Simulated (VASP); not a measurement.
# WS2 (nod) (P6_3/mmc) in VASP: relaxation of cell and atoms with PBE

Aim: the relaxation of cell and atoms of WS2 (nod) with PBE.

Everything below comes from runs of VASP 6.6.1. Logs are shortened: lines on timing, memory, paths and dates and some standing lists are left out, and cuts for length are marked.

### Step 1. The cell of the first run

The structure is hexagonal, space group P6_3/mmc (No. 194). The conventional cell has a = 3.189 Å, b = 3.189 Å, c = 14.404 Å, α = 90.00°, β = 90.00°, γ = 120.00°. Within 3.2 Å of W (site symmetry -6m2) lie 6 S at 2.42 Å and 6 W at 3.19 Å. S (site symmetry 3m) has 3 W at 2.42 Å and 7 S at 3.14 to 3.19 Å within 3.2 Å.

### Step 2. Relaxation of cell and atoms, PBE

Contents of INCAR:

```
SYSTEM = WS2
ALGO = Normal ; EDIFF = 1E-7
EDIFFG = -0.002 ; ENCUT = 500
GGA = PE ; GGA_COMPAT = .FALSE.
IBRION = 2 ; ISIF = 3
ISMEAR = 0 ; LASPH = .TRUE.
LCHARG = .FALSE. ; LREAL = .FALSE.
LWAVE = .FALSE. ; NELM = 120
NELMIN = 4 ; NSW = 100
PREC = Accurate ; SIGMA = 0.02
```

Contents of KPOINTS:

```
k-points
0
G
  12 12 2
  0 0 0
```

Contents of POSCAR:

```
WS2
1.0
    3.1885629334      0.0000000029      0.0000000000
   -1.5942814692      2.7613765004      0.0000000000
    0.0000000000      0.0000000000     14.4040068514
W S
2 4
Direct
    0.6666666667      0.3333333333      0.2500000000
    0.3333333333      0.6666666667      0.7500000000
    0.6666666667      0.3333333333      0.6410379562
    0.3333333333      0.6666666667      0.3589620438
    0.6666666667      0.3333333333      0.8589620438
    0.3333333333      0.6666666667      0.1410379562
```

Potentials or basis: VASP PAW PBE potentials, release 64 (W_sv, S).

On the command line:

```
$ cat potpaw_PBE.64/W_sv/POTCAR potpaw_PBE.64/S/POTCAR > POTCAR
$ mpirun -np 1 vasp_std > vasp.out
```

OUTCAR:

```text
SYSTEM = WS2
   EDIFF = 1E-7
   EDIFFG = -0.002
   ENCUT = 500
   GGA = PE
   IBRION = 2
   ISIF = 3
   ISMEAR = 0
   LASPH = .TRUE.
   LREAL = .FALSE.
   NELM = 120
   NELMIN = 4
   NSW = 100
   PREC = Accurate

 ion  position               nearest neighbor table
   1  0.667  0.333  0.250-   4 2.42   6 2.42   4 2.42   6 2.42   4 2.42   6 2.42
   2  0.333  0.667  0.750-   3 2.42   5 2.42   3 2.42   5 2.42   3 2.42   5 2.42
   3  0.667  0.333  0.641-   2 2.42   2 2.42   2 2.42
   4  0.333  0.667  0.359-   1 2.42   1 2.42   1 2.42
   5  0.667  0.333  0.859-   2 2.42   2 2.42   2 2.42
   6  0.333  0.667  0.141-   1 2.42   1 2.42   1 2.42

  LATTYP: Found a hexagonal cell.
 ALAT       =     3.1885629334
 C/A-ratio  =     4.5173976968

  Lattice vectors:

 A1 = (   3.1885629334,   0.0000000029,   0.0000000000)
 A2 = (  -1.5942814692,   2.7613765004,   0.0000000000)
 A3 = (   0.0000000000,   0.0000000000,  14.4040068514)

Analysis of symmetry for initial positions (statically):
=====================================================================
 Subroutine PRICEL returns:
 Original cell was already a primitive cell.

 Routine SETGRP: Setting up the symmetry group for a
 hexagonal supercell.

 Subroutine GETGRP returns: Found 24 space group operations
 (whereof 12 operations were pure point group operations)
 out of a pool of 24 trial point group operations.

The static configuration has the point symmetry D_3d.
 The point group associated with its full space group is D_6h.

Analysis of symmetry for dynamics (positions and initial velocities):
=====================================================================
 Subroutine PRICEL returns:
 Original cell was already a primitive cell.

 Routine SETGRP: Setting up the symmetry group for a
 hexagonal supercell.

 Subroutine GETGRP returns: Found 24 space group operations
 (whereof 12 operations were pure point group operations)
 out of a pool of 24 trial point group operations.

The dynamic configuration has the point symmetry D_3d.
 The point group associated with its full space group is D_6h.

 Subroutine INISYM returns: Found 24 space group operations
 (whereof 12 operations are pure point group operations),
 and found     1 'primitive' translations

----------------------------------------------------------------------------------------

                                     Primitive cell

  volume of cell :     126.8247

  direct lattice vectors                    reciprocal lattice vectors
     3.188562933  0.000000003  0.000000000     0.313620907  0.181069116  0.000000000
    -1.594281469  2.761376500  0.000000000    -0.000000000  0.362138230  0.000000000
     0.000000000  0.000000000 14.404006851     0.000000000  0.000000000  0.069425127

  length of vectors
     3.188562933  3.188562933 14.404006851     0.362138230  0.362138230  0.069425127

  position of ions in fractional coordinates (direct lattice)
     0.666666667  0.333333333  0.250000000
     0.333333333  0.666666667  0.750000000
     0.666666667  0.333333333  0.641037956
     0.333333333  0.666666667  0.358962044
     0.666666667  0.333333333  0.858962044
     0.333333333  0.666666667  0.141037956

  ion indices of the primitive-cell ions
   primitive index   ion index
                 1           1
                 2           2
                 3           3
                 4           4
                 5           5
                 6           6

----------------------------------------------------------------------------------------

 KPOINTS: k-points

Automatic generation of k-mesh.
 Grid dimensions read from file:
 generate k-points for:   12   12    2

 Generating k-lattice:

  Cartesian coordinates                     Fractional coordinates (reciprocal lattice)
     0.026135076  0.015089093  0.000000000     0.083333333  0.000000000  0.000000000
    -0.000000000  0.030178186  0.000000000     0.000000000  0.083333333  0.000000000
     0.000000000  0.000000000  0.034712563     0.000000000  0.000000000  0.500000000

  Length of vectors
     0.030178186  0.030178186  0.034712563

  Shift w.r.t. Gamma in fractional coordinates (k-lattice)
     0.000000000  0.000000000  0.000000000

 Subroutine IBZKPT returns following result:
 ===========================================

 Found     38 irreducible k-points:

 Following reciprocal coordinates:
            Coordinates               Weight
  0.000000  0.000000  0.000000      1.000000
  0.083333 -0.000000  0.000000      6.000000
  0.166667 -0.000000  0.000000      6.000000
  0.250000  0.000000  0.000000      6.000000
  0.333333  0.000000  0.000000      6.000000
  0.416667  0.000000  0.000000      6.000000
[... 16 lines left out ...]
  0.250000  0.000000  0.500000      6.000000
  0.333333  0.000000  0.500000      6.000000
 [... further k-points ...]
   k-points           NKPTS =     38   k-points in BZ     NKDIM =     38   number of bands    NBANDS=     31
   number of dos      NEDOS =    301   number of ions     NIONS =      6
   total plane-waves  NPLWV =  62208
   dimension x,y,z NGX =    24 NGY =   24 NGZ =  108
   dimension x,y,z NGXF=    48 NGYF=   48 NGZF=  216
   ions per type =               2   4
   NGX,Y,Z   is equivalent  to a cutoff of  12.51, 12.51, 12.46 a.u.
   NGXF,Y,Z  is equivalent  to a cutoff of  25.03, 25.03, 24.93 a.u.
 SYSTEM =  WS2
   PREC   = accura    normal or accurate (medium, high low for compatibility)
   ISTART =      0    job   : 0-new  1-cont  2-samecut
   ICHARG =      2    charge: 1-file 2-atom 10-const
   ISPIN  =      1    spin polarized calculation?
   LNONCOLLINEAR =      F non collinear calculations
   LSORBIT =      F    spin-orbit coupling
   LASPH  =      T    aspherical Exc in radial PAW
   ENCUT  =  500.0 eV  36.75 Ry    6.06 a.u.   5.81  5.81 26.26*2*pi/ulx,y,z
   NELM   =    120;   NELMIN=  4; NELMDL= -5     # of ELM steps
   EDIFF  = 0.1E-06   stopping-criterion for ELM
   LREAL  =      F    real-space projection
   EDIFFG = -.2E-02   stopping-criterion for IOM
   NSW    =    100    number of steps for IOM
   IBRION =      2    ionic relax: 0-MD 1-quasi-New 2-CG
   NFREE  =      1    steps in history (QN), initial steepest desc. (CG)
   ISIF   =      3    stress and relaxation
   ISYM   =      2    0-nonsym 1-usesym 2-fastsym
   POTIM  = 0.5000    time-step for ionic-motion
   TEBEG  =    0.0;   TEEND  =   0.0 temperature during run
   PSTRESS=    0.0 pullay stress
   NELECT =      52.0000    total number of electrons
   NUPDOWN=      -1.0000    fix difference up-down
   EMIN   =  10.00;   EMAX   =-10.00  energy-range for DOS
   EFERMI =   0.00;   METHOD = LEGACY
   ISMEAR =     0;   SIGMA  =   0.02  broadening in eV -4-tet -1-fermi 0-gaus
   EFERMI_NEDOS =   21; number of points for ismear=-14 and -15
   IALGO  =     38    algorithm
   IMIX   =      4    mixing-type and parameters
     AMIX     =   0.40;   BMIX     =  1.00
     AMIX_MAG =   1.60;   BMIX_MAG =  1.00
  volume/ion in A,a.u.               =      21.14       142.64
  Fermi-wavevector in a.u.,A,eV,Ry     =   1.216208  2.298300 20.125230  1.479163
  Thomas-Fermi vector in A             =   2.351570
   LORBIT       =      0    0 simple, 1 ext, 2 COOP (PROOUT), +10 PAW based schemes
   GGA     = PE    functional components
   LHFCALC =     F    Hartree Fock is set to
   AEXX    =    0.0000 exact exchange contribution
   IVDW    =     0    specifies the selected vdW correction
   LEPSILON=     F    determine dielectric tensor
   LRPA    =     F    only Hartree local field effects (RPA)
 conjugate gradient relaxation of ions
 non-spin polarized calculation
 Gauss-broadening in eV      SIGMA  =   0.02
  energy-cutoff  :      500.00
  volume of cell :      126.82
 maximum number of plane-waves:      3245
 NGX is ok and might be reduce to    24
   NGX = 11   NGY = 11   NGZ = 53

--------------------------------------- Ionic step        1  -------------------------------------------

 number of electron      52.0000001 magnetization

 Free energy of the ion-electron system (eV)
  ---------------------------------------------------
  ext. energy  EPLUGINS =         0.00000000
  ---------------------------------------------------
  free energy    TOTEN  =       -47.36252690 eV

  energy without entropy =      -47.36252690  energy(sigma->0) =      -47.36252690

------------------------ aborting loop because EDIFF is reached ----------------------------------------

  FORCE on cell =-STRESS in cart. coord.  units (eV):
  Direction    XX          YY          ZZ          XY          YZ          ZX
  --------------------------------------------------------------------------------------
  -------------------------------------------------------------------------------------
  Total       -0.0149474     -0.0149474      0.1615527     -0.0000000      0.0000000      0.0000000
  in kB       -0.1888311     -0.1888311      2.0408964     -0.0000000      0.0000000      0.0000000
  external PRESSURE =       0.5544114 kB  Pullay stress =       0.0000000 kB

 VOLUME and BASIS-vectors are now :
 -----------------------------------------------------------------------------
  energy-cutoff  :      500.00
  volume of cell :      126.82
      direct lattice vectors                 reciprocal lattice vectors
     3.188562933  0.000000003  0.000000000     0.313620907  0.181069116  0.000000000
    -1.594281469  2.761376500  0.000000000    -0.000000000  0.362138230  0.000000000
     0.000000000  0.000000000 14.404006851     0.000000000  0.000000000  0.069425127
[... 121 lines left out ...]
 POSITION                                       TOTAL-FORCE (eV/Angst)
 -----------------------------------------------------------------------------------
      1.59344      0.91997      3.60354        -0.000000      0.000000      0.000000
     -0.00000      1.83995     10.81062         0.000000     -0.000000      0.000000
      1.59344      0.91997      9.23928        -0.000000      0.000000     -0.001852
     -0.00000      1.83995      5.17488         0.000000     -0.000000      0.001852
      1.59344      0.91997     12.38196        -0.000000      0.000000      0.001852
     -0.00000      1.83995      2.03220         0.000000     -0.000000     -0.001852
 -----------------------------------------------------------------------------------
    total drift:                                0.000000     -0.000000      0.000000

  FREE ENERGIE OF THE ION-ELECTRON SYSTEM (eV)
  ---------------------------------------------------
  free  energy   TOTEN  =       -47.3626182200 eV

  energy  without entropy=      -47.3626182200  energy(sigma->0) =      -47.36261822

--------------------------------------- Ionic step        5  -------------------------------------------

 number of electron      52.0000001 magnetization

 Free energy of the ion-electron system (eV)
  ---------------------------------------------------
  ext. energy  EPLUGINS =         0.00000000
  ---------------------------------------------------
  free energy    TOTEN  =       -47.36262229 eV

  energy without entropy =      -47.36262229  energy(sigma->0) =      -47.36262229

 E-fermi :   5.1996     XC(G=0):  -9.7209

 val. band max:        5.0583032109   @ k =   0.0000   0.0000   0.0000
 cond. band min:       6.6497424603   @ k =   0.3333   0.3333   0.0000
 fundamental gap:      1.5914392494
 Fermi energy:         5.1996486054

 k-point     1 :       0.0000    0.0000    0.0000
  band No.  band energies     occupation
      1     -69.2059      2.00000
      2     -69.2059      2.00000
      3     -33.4343      2.00000
      4     -33.4343      2.00000
      5     -33.2899      2.00000
      6     -33.2899      2.00000
[... 805 lines left out ...]
     30       7.4080      0.00000
     31       8.4983      0.00000

 [... further k-points ...]
[... 5 lines left out ...]
  --------------------------------------------------------------------------------------
  -------------------------------------------------------------------------------------
  Total        0.0039895      0.0039895      0.0036554      0.0000000     -0.0000000      0.0000000
  in kB        0.0504045      0.0504045      0.0461832      0.0000000     -0.0000000      0.0000000
  external PRESSURE =       0.0489974 kB  Pullay stress =       0.0000000 kB

 VOLUME and BASIS-vectors are now :
 -----------------------------------------------------------------------------
  energy-cutoff  :      500.00
  volume of cell :      126.81
      direct lattice vectors                 reciprocal lattice vectors
     3.187339148  0.000000003  0.000000000     0.313741322  0.181138637 -0.000000000
    -1.593669577  2.760316672 -0.000000000    -0.000000000  0.362277274  0.000000000
     0.000000000  0.000000000 14.413516920    -0.000000000 -0.000000000  0.069379320

 POSITION                                       TOTAL-FORCE (eV/Angst)
 -----------------------------------------------------------------------------------
      1.59367      0.92011      3.60338        -0.000000     -0.000000      0.000000
     -0.00000      1.84021     10.81014         0.000000      0.000000      0.000000
      1.59367      0.92011      9.23893        -0.000000     -0.000000     -0.001455
     -0.00000      1.84021      5.17459         0.000000      0.000000      0.001455
      1.59367      0.92011     12.38135        -0.000000      0.000000      0.001455
     -0.00000      1.84021      2.03217         0.000000     -0.000000     -0.001455
 -----------------------------------------------------------------------------------
    total drift:                                0.000000     -0.000000      0.000000

  FREE ENERGIE OF THE ION-ELECTRON SYSTEM (eV)
  ---------------------------------------------------
  free  energy   TOTEN  =       -47.3626222935 eV

  energy  without entropy=      -47.3626222935  energy(sigma->0) =      -47.36262229

 reached required accuracy - stopping structural energy minimisation
```

Wall time 15 min (1 thread of Intel Xeon 8259CL, shared host); peak memory 0.32 GiB.

What came out:

| Quantity | Value |
| --- | --- |
| Free energy | -47.3626 eV |
| Relaxed volume | 21.14 Å³/atom |
| Relaxed cell | a = 3.187 Å, b = 3.187 Å, c = 14.414 Å, α = 90.00°, β = 90.00°, γ = 120.00° |
| Space group after relaxing (to 0.05 Å) | P6_3/mmc (No. 194) |
| Energy gained by relaxing | 0.0 meV/atom |
| Ionic steps | 5 |
| Pressure after relaxing | 0.0 GPa |
| Band gap on the k mesh | 1.59 eV, indirect (least direct gap 1.80 eV) |

Final structure:
```
W S
1.0
     3.18734    0.00000    0.00000
    -1.59367    2.76032    0.00000
     0.00000    0.00000   14.41352
W S
2 4
Direct
  0.66667 0.33333 0.25000
  0.33333 0.66667 0.75000
  0.66667 0.33333 0.64099
  0.33333 0.66667 0.35901
  0.66667 0.33333 0.85901
  0.33333 0.66667 0.14099
```

Caveat: spin-orbit coupling is left out, which moves the levels of the heavy elements; this functional lacks dispersion, which binds the layers, so the pressure and a relaxed spacing across them are unreliable. Expect the measured gap to be larger: semilocal functionals such as PBE lack the derivative discontinuity.
